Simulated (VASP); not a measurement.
# Co (P6_3/mmc) in VASP: elastic constants with LDA

Aim: the elastic constants of Co with LDA.

Everything below comes from runs of VASP 6.6.1. Logs are shortened: lines on timing, memory, paths and dates and some standing lists are left out, and cuts for length are marked.

## 1. The cell of the first run

Symmetry: P6_3/mmc, No. 194, hexagonal system. Conventional cell: a = 2.472 Å, b = 2.472 Å, c = 4.021 Å, α = 90.00°, β = 90.00°, γ = 120.00°. Within 3.3 Å of Co (site symmetry -6m2) lie 12 Co at 2.47 Å.

## 2. Elastic constants, LDA, collinear spin, ferromagnetic start

Contents of INCAR:

```
PREC     = Accurate       # precision mode
ENCUT    = 600            # plane-wave cutoff, eV
EDIFF    = 1E-8           # SCF threshold, eV
ISMEAR   = -1             # smearing method
SIGMA    = 0.05           # smearing width, eV
LREAL    = False          # projectors in reciprocal space
LASPH    = True           # aspherical terms in the spheres
NELM     = 150            # most SCF steps
ALGO     = Normal         # electronic algorithm
ISIF     = 3              # what is computed and relaxed
LWAVE    = False          # write WAVECAR
LCHARG   = False          # write CHGCAR
ISPIN    = 2              # spin polarisation
MAGMOM   = 2 2            # initial moments
LORBIT   = 11             # projections on sites
LMAXMIX  = 4              # l up to which the mixer works
GGA      = CA             # functional
NBANDS   = 20             # bands
IBRION   = 6              # ionic algorithm
NFREE    = 2            
POTIM    = 0.015          # step
NSW      = 1              # ionic steps
```

Contents of KPOINTS:

```
Automatic mesh
0
Gamma
  9 9 5
```

Contents of POSCAR:

```
Co
1.0
    2.4719999032      0.0000000000      0.0000000000
   -1.2359999516      2.1408147143      0.0000000000
    0.0000000000      0.0000000000      4.0211440800
Co
2
Direct
    0.6666666667      0.3333333333      0.7500000000
    0.3333333333      0.6666666667      0.2500000000
```

Potentials or basis: VASP PAW LDA potentials, release 64 (Co).

Command:

```sh
$ cat potpaw_LDA.64/Co/POTCAR > POTCAR
$ mpirun -np 1 vasp_std > vasp.out
```

OUTCAR:

```text
PREC = Accurate
   ENCUT = 600
   EDIFF = 1E-8
   ISMEAR = -1
   LREAL = False
   LASPH = True
   NELM = 150
   ISIF = 3
   ISPIN = 2
   LORBIT = 11
   GGA = CA
   IBRION = 6
   NFREE = 2
   POTIM = 0.015
   NSW = 1

 ion  position               nearest neighbor table
   1  0.667  0.333  0.750-   2 2.47   2 2.47   2 2.47   2 2.47   2 2.47   2 2.47
   2  0.333  0.667  0.250-   1 2.47   1 2.47   1 2.47   1 2.47   1 2.47   1 2.47

  LATTYP: Found a hexagonal cell.
 ALAT       =     2.4719999032
 C/A-ratio  =     1.6266764715

  Lattice vectors:

 A1 = (   2.4719999032,   0.0000000000,   0.0000000000)
 A2 = (  -1.2359999516,   2.1408147143,   0.0000000000)
 A3 = (   0.0000000000,   0.0000000000,   4.0211440800)

Analysis of symmetry for initial positions (statically):
=====================================================================
 Subroutine PRICEL returns:
 Original cell was already a primitive cell.

 Routine SETGRP: Setting up the symmetry group for a
 hexagonal supercell.

 Subroutine GETGRP returns: Found 24 space group operations
 (whereof 12 operations were pure point group operations)
 out of a pool of 24 trial point group operations.

The static configuration has the point symmetry D_3d.
 The point group associated with its full space group is D_6h.

Analysis of symmetry for dynamics (positions and initial velocities):
=====================================================================
 Subroutine PRICEL returns:
 Original cell was already a primitive cell.

 Routine SETGRP: Setting up the symmetry group for a
 hexagonal supercell.

 Subroutine GETGRP returns: Found 24 space group operations
 (whereof 12 operations were pure point group operations)
 out of a pool of 24 trial point group operations.

The dynamic configuration has the point symmetry D_3d.
 The point group associated with its full space group is D_6h.
[... 1484 lines left out ...]
  band No.  band energies     occupation
      1       1.1725      1.00000
      2       5.0454      1.00000
      3       7.6771      1.00000
      4       7.7402      1.00000
      5       7.7402      1.00000
      6       8.0611      1.00000
[... 1128 lines left out ...]
  FREE ENERGIE OF THE ION-ELECTRON SYSTEM (eV)
  ---------------------------------------------------
  free  energy   TOTEN  =       -16.1955209574 eV

  energy  without entropy=      -16.1774613678  energy(sigma->0) =      -16.18649116

 INTERNAL STRAIN TENSORS FROM STRAINED CELLS
 ============================================

 INTERNAL STRAIN TENSOR FOR ION    1 for displacements in x,y,z  (eV/Angst):
          X           Y           Z          XY          YZ          ZX
  --------------------------------------------------------------------------------
  x    -0.00000     0.00000     0.00000     2.47701     0.00000     0.00000
  y     2.48243    -2.47882    -0.00000    -0.00002    -0.00004     0.00005
  z     0.00000    -0.00000     0.00000     0.00000     0.00230     0.00000

 INTERNAL STRAIN TENSORS FROM DISPLACED ATOMS
 ============================================

 INTERNAL STRAIN TENSOR FOR ION    1 for displacements in x,y,z  (eV/Angst):
          X           Y           Z          XY          YZ          ZX
  --------------------------------------------------------------------------------
  x     0.00000     0.00000     0.00000     2.48380     0.00000     0.00000
  y     2.48380    -2.48380    -0.00000     0.00000     0.00000     0.00000
  z     0.00000     0.00000     0.00000     0.00000    -0.00000     0.00000

 INTERNAL STRAIN TENSOR FOR ION    2 for displacements in x,y,z  (eV/Angst):
          X           Y           Z          XY          YZ          ZX
  --------------------------------------------------------------------------------
  x     0.00000     0.00000     0.00000    -2.48380     0.00000     0.00000
  y    -2.48380     2.48380     0.00000     0.00000     0.00000     0.00000
  z    -0.00000    -0.00000    -0.00000    -0.00000     0.00000     0.00000

 Eigenvectors and eigenvalues of the dynamical matrix
 ----------------------------------------------------

   1 f  =    6.717189 THz    42.205341 2PiTHz  224.061297 cm-1    27.780048 meV
             X         Y         Z           dx          dy          dz
      1.236000  0.713605  3.015858     0.000000   -0.000000    0.707107
     -0.000000  1.427210  1.005286     0.000000   -0.000000   -0.707107
[... 16 lines left out ...]
   5 f  =    0.000000 THz     0.000000 2PiTHz    0.000001 cm-1     0.000000 meV
             X         Y         Z           dx          dy          dz
      1.236000  0.713605  3.015858     0.683871    0.125068   -0.129145
     -0.000000  1.427210  1.005286     0.683871    0.125068   -0.129145

   6 f/i=    0.000000 THz     0.000001 2PiTHz    0.000003 cm-1     0.000000 meV
             X         Y         Z           dx          dy          dz
      1.236000  0.713605  3.015858    -0.093619   -0.185899   -0.675779
     -0.000000  1.427210  1.005286    -0.093619   -0.185899   -0.675779

--------------------------------------------------------------------------------------------------------

 ELASTIC MODULI CONTR FROM IONIC RELAXATION (kBar)
 Direction    XX          YY          ZZ          XY          YZ          ZX
 --------------------------------------------------------------------------------
 XX        -224.5450    224.5450      0.0000      0.0000      0.0000      0.0000
 YY         224.5450   -224.5450     -0.0000     -0.0000      0.0000      0.0000
 ZZ           0.0000     -0.0000     -0.0000     -0.0000      0.0000      0.0000
 XY           0.0000     -0.0000     -0.0000   -224.5450      0.0000      0.0000
 YZ           0.0000      0.0000      0.0000      0.0000     -0.0000      0.0000
 ZX           0.0000      0.0000      0.0000      0.0000      0.0000      0.0000
 --------------------------------------------------------------------------------

 TOTAL ELASTIC MODULI (kBar)
 Direction    XX          YY          ZZ          XY          YZ          ZX
 --------------------------------------------------------------------------------
 XX        3598.8456   1738.2923   1280.1846      0.0000      0.0000      0.0000
 YY        1738.2923   3598.8456   1280.1846     -0.0000      0.0000      0.0000
 ZZ        1280.1846   1280.1846   3805.1308     -0.0000      0.0000      0.0000
 XY           0.0000     -0.0000     -0.0000    930.2766     -0.0000      0.0000
 YZ           0.0000      0.0000      0.0000      0.0000    932.3185      0.0000
 ZX          -0.0000      0.0000     -0.0000     -0.0000      0.0000    932.3185
 --------------------------------------------------------------------------------

 total charge

# of ion       s       p       d       tot
------------------------------------------
    1        0.495   0.532   7.294   8.321
    2        0.495   0.532   7.294   8.321
--------------------------------------------------
tot          0.990   1.063  14.588  16.642

 magnetization (x)

# of ion       s       p       d       tot
------------------------------------------
    1       -0.014  -0.042   1.566   1.510
    2       -0.014  -0.042   1.566   1.510
--------------------------------------------------
tot         -0.028  -0.085   3.133   3.020
```

Run time: 6.3 min. Hardware: 1 thread of Intel Xeon 6975P-C (Granite Rapids), shared host; peak memory 0.29 GiB.

Results:

| Quantity | Value |
| --- | --- |
| Net moment | 3.01 μB per cell |
| Site moments | Co +1.51 μB |
| Valence electrons inside the program's atomic spheres | Co 8.32 |
| Voigt bulk modulus | 202 GPa |
| Highest phonon frequency at Γ | 224 cm⁻¹ |

Phonon frequencies in cm⁻¹ (negative: imaginary):
| q point | frequencies |
| --- | --- |
| (0.000, 0.000, 0.000) | 0 0 0 138 138 224 |

Elastic tensor in Voigt notation (GPa, in the Cartesian axes of the cell as first typed):
```
345 159 112   0   0   0
159 345 112   0   0   0
112 112 364   0   0   0
  0   0   0  93   0   0
  0   0   0   0  93   0
  0   0   0   0   0  93
```

Clamped-ion elastic tensor (GPa):
```
367 136 112   0   0   0
136 367 112   0   0   0
112 112 364   0   0   0
  0   0   0  93   0   0
  0   0   0   0  93   0
  0   0   0   0   0 115
```

Pressure term: the pressures along x, y and z are −15.1, −15.1 and −16.9 GPa, from the first "in kB" line of OUTCAR. VASP's IBRION = 6 tables leave the pressure out of the nine constants of the upper-left block (C11, C12, …, C33). This is a convention, and it matters only for a stressed cell: the moduli and the test of stability need the slopes of stress against strain, which include it. So each of those nine had the mean of the pressures along its two axes added, and the others, such as C44, are unchanged. For a stress that isn't hydrostatic this is approximate, and the constants may still be off by about 1.8 GPa. That makes C11 345 GPa in place of 360, and the Voigt bulk modulus 202 GPa in place of 218. The table in the OUTCAR excerpt is as VASP printed it.

Caveat: the cell is under stress, which shifts elastic constants.
